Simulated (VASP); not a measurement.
Here is a VASP 6.6.1 calculation.

Contents of INCAR:

```
  PREC = Accurate
  ENCUT = 520
  EDIFF = 1E-6
  ISMEAR = 0
  SIGMA = 0.01
  LREAL = F
  LASPH = T
  NELM = 60
  ALGO = Normal
  ISIF = 2
  LWAVE = F
  LCHARG = F
  GGA = CA
  NBANDS = 20
```

Contents of KPOINTS:

```
regular mesh
0
Gamma
  12 12 2
```

The input POSCAR:

```
Al2O3
1.0
    2.8843249500      0.0000000000      0.0000000000
   -1.4421624700      2.4978986800      0.0000000000
    0.0000000000      0.0000000000      9.3367544600
Al O
2 3
Direct
    0.0000000000      0.0000000000      0.1499923300
    0.0000000000      0.0000000000      0.8500076700
    0.3433417456      0.6866834914      0.2223169200
    0.6666666667      0.3333333333      0.0000000000
    0.3333333333      0.6666666667      0.7776830800
```

Potentials or basis: VASP PAW LDA potentials, release 64 (Al, O).

Command:

```console
$ cat potpaw_LDA.64/Al/POTCAR potpaw_LDA.64/O/POTCAR > POTCAR
$ mpirun -np 1 vasp_std > vasp.out
```

(1) What does it give for the band gap on the k mesh?

(2) Estimate the pressure.

(3) Estimate the largest force.

Results:

(1) 4.73 eV (least direct gap 4.99 eV).

(2) -6.3 GPa.

(3) 0.919 eV/Å.

Caveat: the cell stands under tension.

The LDA single point behind this (5 atoms in its input) took 1.9 min (wall time) on one MPI rank of Intel Xeon 8259CL. The host was shared with other jobs, which can slow a run.
